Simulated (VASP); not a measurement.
# ZnSe (F-43m) in VASP: further runs

Runs on ZnSe. Level: PBE. Tasks: elastic constants.

Program: VASP 6.6.1. These are calculated values, not measurements. Logs are shortened: lines on timing, memory, paths and dates and some standing lists are left out, and cuts for length are marked.

## 1. The cell of the first run

The structure is cubic, space group F-43m (No. 216). Conventional cell: a = 5.547 Å, b = 5.547 Å, c = 5.547 Å, α = 90.00°, β = 90.00°, γ = 90.00°. Zn (site symmetry -43m) has 4 Se at 2.40 Å within 3.2 Å. Within 3.2 Å of Se (site symmetry -43m) lie 4 Zn at 2.40 Å.

## 2. Elastic constants, PBE

INCAR

```
  ALGO = Normal
  EDIFF = 1E-8
  ENCUT = 600
  GGA = PE
  IBRION = 6
  ISIF = 3
  ISMEAR = 0
  LASPH = True
  LCHARG = True
  LREAL = False
  LWAVE = False
  NELM = 60
  NFREE = 2
  NSW = 1
  POTIM = 0.015
  PREC = Accurate
  SIGMA = 0.01
```

KPOINTS

```
k-points
0
Gamma
  8 8 8
```

POSCAR

```
ZnSe
1.0
    0.0000000000      2.7737113644      2.7737113644
    2.7737113644      0.0000000000      2.7737113644
    2.7737113644      2.7737113644      0.0000000000
Zn Se
1 1
Direct
    0.0000000000      0.0000000000      0.0000000000
    0.7500000000      0.7500000000      0.7500000000
```

Potentials or basis: VASP PAW PBE potentials, release 64 (Zn, Se).

Launch:

```bash
> cat potpaw_PBE.64/Zn/POTCAR potpaw_PBE.64/Se/POTCAR > POTCAR
> mpirun -np 1 vasp_std > vasp.out
```

OUTCAR:

```text
EDIFF = 1E-8
   ENCUT = 600
   GGA = PE
   IBRION = 6
   ISIF = 3
   ISMEAR = 0
   LASPH = True
   LREAL = False
   NELM = 60
   NFREE = 2
   NSW = 1
   POTIM = 0.015
   PREC = Accurate

 ion  position               nearest neighbor table
   1  0.000  0.000  0.000-   2 2.40   2 2.40   2 2.40   2 2.40
   2  0.750  0.750  0.750-   1 2.40   1 2.40   1 2.40   1 2.40

  LATTYP: Found a face centered cubic cell.
 ALAT       =     5.5474227288

  Lattice vectors:

 A1 = (   0.0000000000,   2.7737113644,   2.7737113644)
 A2 = (   2.7737113644,   0.0000000000,   2.7737113644)
 A3 = (   2.7737113644,   2.7737113644,   0.0000000000)

Analysis of symmetry for initial positions (statically):
=====================================================================
 Subroutine PRICEL returns:
 Original cell was already a primitive cell.

 Routine SETGRP: Setting up the symmetry group for a
 face centered cubic supercell.

 Subroutine GETGRP returns: Found 24 space group operations
 (whereof 24 operations were pure point group operations)
 out of a pool of 48 trial point group operations.

The static configuration has the point symmetry T_d .

Analysis of symmetry for dynamics (positions and initial velocities):
=====================================================================
 Subroutine PRICEL returns:
 Original cell was already a primitive cell.

 Routine SETGRP: Setting up the symmetry group for a
 face centered cubic supercell.

 Subroutine GETGRP returns: Found 24 space group operations
 (whereof 24 operations were pure point group operations)
 out of a pool of 48 trial point group operations.

The dynamic configuration has the point symmetry T_d .

 Subroutine INISYM returns: Found 24 space group operations
 (whereof 24 operations are pure point group operations),
 and found     1 'primitive' translations

----------------------------------------------------------------------------------------

                                     Primitive cell

  volume of cell :      42.6790

  direct lattice vectors                    reciprocal lattice vectors
     0.000000000  2.773711364  2.773711364    -0.180263890  0.180263890  0.180263890
     2.773711364  0.000000000  2.773711364     0.180263890 -0.180263890  0.180263890
     2.773711364  2.773711364  0.000000000     0.180263890  0.180263890 -0.180263890

  length of vectors
     3.922620230  3.922620230  3.922620230     0.312226216  0.312226216  0.312226216

  position of ions in fractional coordinates (direct lattice)
     0.000000000  0.000000000  0.000000000
     0.750000000  0.750000000  0.750000000

  ion indices of the primitive-cell ions
   primitive index   ion index
                 1           1
                 2           2

----------------------------------------------------------------------------------------

 KPOINTS: k-points

Automatic generation of k-mesh.
 Grid dimensions read from file:
 generate k-points for:    8    8    8

 Generating k-lattice:

  Cartesian coordinates                     Fractional coordinates (reciprocal lattice)
    -0.022532986  0.022532986  0.022532986     0.125000000  0.000000000  0.000000000
     0.022532986 -0.022532986  0.022532986     0.000000000  0.125000000  0.000000000
     0.022532986  0.022532986 -0.022532986     0.000000000  0.000000000  0.125000000

  Length of vectors
     0.039028277  0.039028277  0.039028277

  Shift w.r.t. Gamma in fractional coordinates (k-lattice)
     0.000000000  0.000000000  0.000000000

 Subroutine IBZKPT returns following result:
 ===========================================

 Found     29 irreducible k-points:

 Following reciprocal coordinates:
            Coordinates               Weight
  0.000000  0.000000  0.000000      1.000000
  0.125000  0.000000  0.000000      8.000000
  0.250000  0.000000  0.000000      8.000000
  0.375000  0.000000  0.000000      8.000000
  0.500000  0.000000  0.000000      4.000000
  0.125000  0.125000  0.000000      6.000000
[... 56 lines left out ...]
     AMIX     =   0.40;   BMIX     =  1.00
     AMIX_MAG =   1.60;   BMIX_MAG =  1.00
  volume/ion in A,a.u.               =      21.34       144.01
  Fermi-wavevector in a.u.,A,eV,Ry     =   1.227706  2.320028 20.507547  1.507262
  Thomas-Fermi vector in A             =   2.362659
   LORBIT       =      0    0 simple, 1 ext, 2 COOP (PROOUT), +10 PAW based schemes
   GGA     = PE    functional components
   LHFCALC =     F    Hartree Fock is set to
   AEXX    =    0.0000 exact exchange contribution
   IVDW    =     0    specifies the selected vdW correction
   LEPSILON=     F    determine dielectric tensor
   LRPA    =     F    only Hartree local field effects (RPA)
 finite differences with symmetry
 non-spin polarized calculation
 Gauss-broadening in eV      SIGMA  =   0.01
  energy-cutoff  :      600.00
  volume of cell :       42.68
 maximum number of plane-waves:      1458
   NGX = 15   NGY = 15   NGZ = 15

--------------------------------------- Ionic step        1  -------------------------------------------

 number of electron      18.0000003 magnetization

 Free energy of the ion-electron system (eV)
  ---------------------------------------------------
  ext. energy  EPLUGINS =         0.00000000
  ---------------------------------------------------
  free energy    TOTEN  =        -5.93705325 eV

  energy without entropy =       -5.93705325  energy(sigma->0) =       -5.93705325

------------------------ aborting loop because EDIFF is reached ----------------------------------------

  FORCE on cell =-STRESS in cart. coord.  units (eV):
  Direction    XX          YY          ZZ          XY          YZ          ZX
  --------------------------------------------------------------------------------------
  -------------------------------------------------------------------------------------
  Total        1.9374964      1.9374964      1.9374964      0.0000000      0.0000000      0.0000000
  in kB       72.7340377     72.7340377     72.7340377      0.0000000      0.0000000      0.0000000
  external PRESSURE =      72.7340377 kB  Pullay stress =       0.0000000 kB
[... 89 lines left out ...]
  FREE ENERGIE OF THE ION-ELECTRON SYSTEM (eV)
  ---------------------------------------------------
  free  energy   TOTEN  =        -5.9047198283 eV

  energy  without entropy=       -5.9047198283  energy(sigma->0) =       -5.90471983

[... ionic steps 4 to 14 ...]

--------------------------------------- Ionic step       15  -------------------------------------------

 number of electron      18.0000001 magnetization

------------------------ aborting loop because EDIFF is reached ----------------------------------------
[... 67 lines left out ...]
--------------------------------------- Ionic step       17  -------------------------------------------

 number of electron      18.0000003 magnetization

 Free energy of the ion-electron system (eV)
  ---------------------------------------------------
  ext. energy  EPLUGINS =         0.00000000
  ---------------------------------------------------
  free energy    TOTEN  =        -5.93625926 eV

  energy without entropy =       -5.93625926  energy(sigma->0) =       -5.93625926

 E-fermi :   2.3167     XC(G=0):  -9.6186

 val. band max:        2.2036429920   @ k =   0.0000   0.0000   0.0000
 cond. band min:       3.7443264281   @ k =   0.0000   0.0000   0.0000
 fundamental gap:      1.5406834361
 Fermi energy:         2.3166575512

 k-point     1 :       0.0000    0.0000    0.0000
  band No.  band energies     occupation
      1     -11.5078      2.00000
      2      -4.6261      2.00000
      3      -4.6163      2.00000
      4      -4.6064      2.00000
      5      -4.1853      2.00000
      6      -4.1852      2.00000
      7       2.1699      2.00000
      8       2.1875      2.00000
      9       2.2036      2.00000
     10       3.7443      0.00000
     11       7.9475      0.00000
     12       7.9588      0.00000
     13       7.9718      0.00000
[... 354 lines left out ...]
  band No.  band energies     occupation
      1     -10.4545      2.00000
      2      -4.5080      2.00000
      3      -4.4630      2.00000
      4      -4.2291      2.00000
      5      -4.1772      2.00000
      6      -3.9427      2.00000
      7      -3.0617      2.00000
      8      -0.4437      2.00000
      9       0.5441      2.00000
     10       6.5923      0.00000
     11       7.6553      0.00000
     12       9.7660      0.00000
     13      11.0585      0.00000

 [... further k-points ...]

------------------------ aborting loop because EDIFF is reached ----------------------------------------

  FORCE on cell =-STRESS in cart. coord.  units (eV):
  Direction    XX          YY          ZZ          XY          YZ          ZX
  --------------------------------------------------------------------------------------
  -------------------------------------------------------------------------------------
  Total        1.9377909      1.9402767      1.9402767      0.0000000     -0.1247196      0.0000000
  in kB       72.7450913     72.8384084     72.8384084      0.0000000     -4.6819999      0.0000000
  external PRESSURE =      72.8073027 kB  Pullay stress =       0.0000000 kB
[... 17 lines left out ...]
  FREE ENERGIE OF THE ION-ELECTRON SYSTEM (eV)
  ---------------------------------------------------
  free  energy   TOTEN  =        -5.9362592561 eV

  energy  without entropy=       -5.9362592561  energy(sigma->0) =       -5.93625926

 INTERNAL STRAIN TENSORS FROM STRAINED CELLS
 ============================================

 INTERNAL STRAIN TENSOR FOR ION    1 for displacements in x,y,z  (eV/Angst):
          X           Y           Z          XY          YZ          ZX
  --------------------------------------------------------------------------------
  x    -0.00000     0.00000    -0.00000     0.00000    -8.30585     0.00000
  y    -0.00000     0.00000    -0.00000    -0.00000     0.00000    -8.30551
  z    -0.00000     0.00000    -0.00000    -8.30519    -0.00000     0.00000

 INTERNAL STRAIN TENSORS FROM DISPLACED ATOMS
 ============================================

 INTERNAL STRAIN TENSOR FOR ION    1 for displacements in x,y,z  (eV/Angst):
          X           Y           Z          XY          YZ          ZX
  --------------------------------------------------------------------------------
  x     0.00000     0.00000     0.00000     0.00000    -8.31338     0.00000
  y     0.00000     0.00000     0.00000     0.00000     0.00000    -8.31338
  z     0.00000     0.00000     0.00000    -8.31338     0.00000     0.00000

 INTERNAL STRAIN TENSOR FOR ION    2 for displacements in x,y,z  (eV/Angst):
          X           Y           Z          XY          YZ          ZX
  --------------------------------------------------------------------------------
  x     0.00000     0.00000     0.00000     0.00000     8.31629     0.00000
  y    -0.00000     0.00000    -0.00000     0.00000     0.00000     8.31629
  z     0.00000     0.00000     0.00000     8.31629     0.00000     0.00000

 Eigenvectors and eigenvalues of the dynamical matrix
 ----------------------------------------------------

   1 f  =    6.945441 THz    43.639494 2PiTHz  231.674978 cm-1    28.724023 meV
             X         Y         Z           dx          dy          dz
      0.000000  0.000000  0.000000    -0.739725    0.000000    0.000000
      4.160567  4.160567  4.160567     0.672909    0.000000    0.000000
[... 21 lines left out ...]
   6 f/i=    0.001320 THz     0.008296 2PiTHz    0.044044 cm-1     0.005461 meV
             X         Y         Z           dx          dy          dz
      0.000000  0.000000  0.000000     0.000000   -0.397504   -0.542952
      4.160567  4.160567  4.160567     0.000000   -0.436974   -0.596864

--------------------------------------------------------------------------------------------------------

 ELASTIC MODULI CONTR FROM IONIC RELAXATION (kBar)
 Direction    XX          YY          ZZ          XY          YZ          ZX
 --------------------------------------------------------------------------------
 XX          -0.0000     -0.0000     -0.0000      0.0000      0.0000      0.0000
 YY          -0.0000     -0.0000     -0.0000      0.0000      0.0000      0.0000
 ZZ          -0.0000     -0.0000     -0.0000      0.0000      0.0000      0.0000
 XY           0.0000      0.0000      0.0000   -367.6374      0.0000      0.0000
 YZ           0.0000      0.0000      0.0000      0.0000   -367.6374      0.0000
 ZX           0.0000      0.0000      0.0000      0.0000      0.0000   -367.6374
 --------------------------------------------------------------------------------

 TOTAL ELASTIC MODULI (kBar)
 Direction    XX          YY          ZZ          XY          YZ          ZX
 --------------------------------------------------------------------------------
 XX        1012.2040    702.8508    702.8508      0.0000      0.0000      0.0000
 YY         702.8508   1012.2040    702.8508      0.0000      0.0000      0.0000
 ZZ         702.8508    702.8508   1012.2040      0.0000      0.0000      0.0000
 XY           0.0000      0.0000      0.0000    383.0528     -0.0000      0.0000
 YZ           0.0000      0.0000      0.0000     -0.0000    383.0528     -0.0000
 ZX           0.0000      0.0000      0.0000      0.0000     -0.0000    383.0528
 --------------------------------------------------------------------------------
```

Run time: 4.9 min. Hardware: 1 thread of Intel Xeon 6975P-C (Granite Rapids), shared host; peak memory 0.33 GiB.

Results:

* Elastic constants C11, C12, C44: 108, 78, 38 GPa
* Voigt bulk modulus: 88 GPa
* Highest phonon frequency at Γ, LO-TO splitting left out: 232 cm⁻¹

Phonon frequencies in cm⁻¹ (negative: imaginary):
```csv
q point,frequencies
"(0.000, 0.000, 0.000)",0 0 0 232 232 232
```

Elastic tensor in Voigt notation (GPa, in the Cartesian axes of the cell as first typed):
```
108  78  78   0   0   0
 78 108  78   0   0   0
 78  78 108   0   0   0
  0   0   0  38   0   0
  0   0   0   0  38   0
  0   0   0   0   0  38
```

Clamped-ion elastic tensor (GPa):
```
108  78  78   0   0   0
 78 108  78   0   0   0
 78  78 108   0   0   0
  0   0   0  75   0   0
  0   0   0   0  75   0
  0   0   0   0   0  75
```

On the elastic constants: the cell is under a pressure of 7.3 GPa, the mean of the first three numbers on OUTCAR's first "in kB" line. VASP's IBRION = 6 tables leave the pressure out of the nine constants of the upper-left block (C11, C12, …, C33). This is a convention, and it matters only for a stressed cell: the moduli and the test of stability need the slopes of stress against strain, which include it. So 7.3 GPa was added to those nine, and the others, such as C44, are unchanged. That makes C11 108 GPa in place of 101, and the Voigt bulk modulus 88 GPa in place of 81. The table in the OUTCAR excerpt is as VASP printed it.

Caveat: the cell is under stress, which shifts elastic constants.

## 3. Elastic constants, PBE

This run uses another cell than the first one, of 17.31 Å³/atom.

INCAR

```
SYSTEM = ZnSe
  ALGO = Normal
  EDIFF = 1E-8
  ENCUT = 600
  GGA = PE
  IBRION = 6
  ISIF = 3
  ISMEAR = 0
  LASPH = .TRUE.
  LCHARG = .TRUE.
  LREAL = .FALSE.
  LWAVE = .FALSE.
  NBANDS = 16
  NELM = 100
  NFREE = 2
  NSW = 1
  POTIM = 0.015
  PREC = Accurate
  SIGMA = 0.01
```

KPOINTS

```
k-points
0
G
  10 10 10
  0 0 0
```

POSCAR

```
ZnSe
1.0
    0.0000000000      2.5870439553      2.5870439553
    2.5870439553      0.0000000000      2.5870439553
    2.5870439553      2.5870439553      0.0000000000
Zn Se
1 1
Direct
    0.0000000000      0.0000000000      0.0000000000
    0.7500000000      0.7500000000      0.7500000000
```

Potentials or basis: VASP PAW PBE potentials, release 64 (Zn, Se).

Launch:

```bash
> cat potpaw_PBE.64/Zn/POTCAR potpaw_PBE.64/Se/POTCAR > POTCAR
> mpirun -np 1 vasp_std > vasp.out
```

It took 12 min on 1 thread of Intel Xeon 6975P-C (Granite Rapids), shared host; peak memory 0.45 GiB.

Results (log left out):

- Elastic constants C11, C12, C44: 202, 192, 21 GPa
- Voigt bulk modulus: 196 GPa
- Highest phonon frequency at Γ, LO-TO splitting left out: 319 cm⁻¹

Phonon frequencies in cm⁻¹ (negative: imaginary):
```csv
q point,frequencies
"(0.000, 0.000, 0.000)",0 0 0 319 319 319
```

Elastic tensor in Voigt notation (GPa, in the Cartesian axes of the cell as first typed):
```
202 192 192   0   0   0
192 202 192   0   0   0
192 192 202   0   0   0
  0   0   0  21   0   0
  0   0   0   0  21   0
  0   0   0   0   0  21
```

Clamped-ion elastic tensor (GPa):
```
202 192 192   0   0   0
192 202 192   0   0   0
192 192 202   0   0   0
  0   0   0 152   0   0
  0   0   0   0 152   0
  0   0   0   0   0 152
```

On the elastic constants: here the cell is under a pressure of 35.6 GPa, so 35.6 GPa was added to the nine constants of the upper-left block (C11, C12, …, C33). That makes C11 202 GPa in place of 167, and the Voigt bulk modulus 196 GPa in place of 160.

Caveat: the cell is under stress, which shifts elastic constants.
